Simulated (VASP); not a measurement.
ScAl3N4:

```xyz
8
Lattice="-3.2215 0.0000 0.0000 0.0000 5.5798 0.0000 1.6107 -2.7899 -5.0615" Properties=species:S:1:pos:R:3 pbc="T T T"
Sc    0.0000    1.8599    0.0000
Al   -1.6107    4.6498    0.0000
Al   -1.6108    0.9300   -2.5307
Al    0.0000    3.7199   -2.5307
N    -1.6107   -0.9300   -3.1280
N     0.0000    1.8599   -3.1280
N    -1.6108    0.9300   -0.5973
N     0.0000    3.7199   -0.5973
```

| Item | Value |
| --- | --- |
| Program | VASP 6.6.1 |
| Task | relaxation of cell and atoms |
| Functional | PBEsol |
| Potentials or basis | VASP PAW PBE potentials, release 64 (Sc_sv, Al, N) |
| Cutoff | 600 eV |
| k mesh | 6 × 6 × 6 |
| Occupations | gaussian, width 0.1 eV |
| Spin | no spin polarisation |

At the start: pressure 2.0 GPa; volume 11.37 Å³/atom.

Problem. Where does the relaxation end?

Solution. Over 10 steps the energy falls by 67.1 meV/atom and the volume is 11.34 Å³/atom (-0.3 %); space group Cm (No. 8, to 0.1 Å) before and after.

The path:
| step | energy change (eV) | largest force (eV/Å) | pressure (GPa) | volume (Å³) |
| --- | --- | --- | --- | --- |
| 1 | 0.0000 | 3.1706 | 2.00 | 90.98 |
| 2 | -0.4104 | 1.2321 | -3.87 | 92.86 |
| 3 | -0.4917 | 0.4442 | -2.75 | 92.29 |
| 4 | -0.5146 | 0.3389 | 1.80 | 89.93 |
| 5 | -0.5206 | 0.2483 | 0.32 | 90.65 |
| 6 | -0.5273 | 0.1607 | 0.15 | 90.71 |
| 7 | -0.5295 | 0.2542 | 0.00 | 90.76 |
| 8 | -0.5341 | 0.1314 | -0.11 | 90.80 |
| 9 | -0.5358 | 0.1081 | -0.24 | 90.85 |
| 10 | -0.5367 | 0.0478 | 0.06 | 90.68 |

Final structure:
```yaml
crystal:
  lattice:
    - [-3.20502, 0.00000, 0.00000]
    - [0.00000, 5.60215, -0.00386]
    - [1.60251, -2.79756, -5.04855]
  atoms:
    - { symbol: Sc, position: [0.00481, 0.33568, 0.00961] }
    - { symbol: Al, position: [0.50054, 0.83767, 0.00108] }
    - { symbol: Al, position: [0.75373, 0.41702, 0.50745] }
    - { symbol: Al, position: [0.24585, 0.91550, 0.49169] }
    - { symbol: N, position: [0.79969, 0.12985, 0.59937] }
    - { symbol: N, position: [0.30650, 0.64324, 0.61300] }
    - { symbol: N, position: [0.56781, 0.21435, 0.13561] }
    - { symbol: N, position: [0.05709, 0.74270, 0.11417] }
```

Caveat: the PAW data sets were made with another functional, which shifts forces and pressure a little; the relaxation stopped at a loose force limit of 0.05 eV/Å, so its end isn't a converged minimum.

Time and hardware: the PBEsol cell relaxation behind this (8 atoms in its input) took 8.7 min of wall time on one MPI rank of Intel Xeon 6975P-C (Granite Rapids). Launch command: `mpirun -np 1 vasp_std > vasp.out`. The host was shared, so the time is rough.
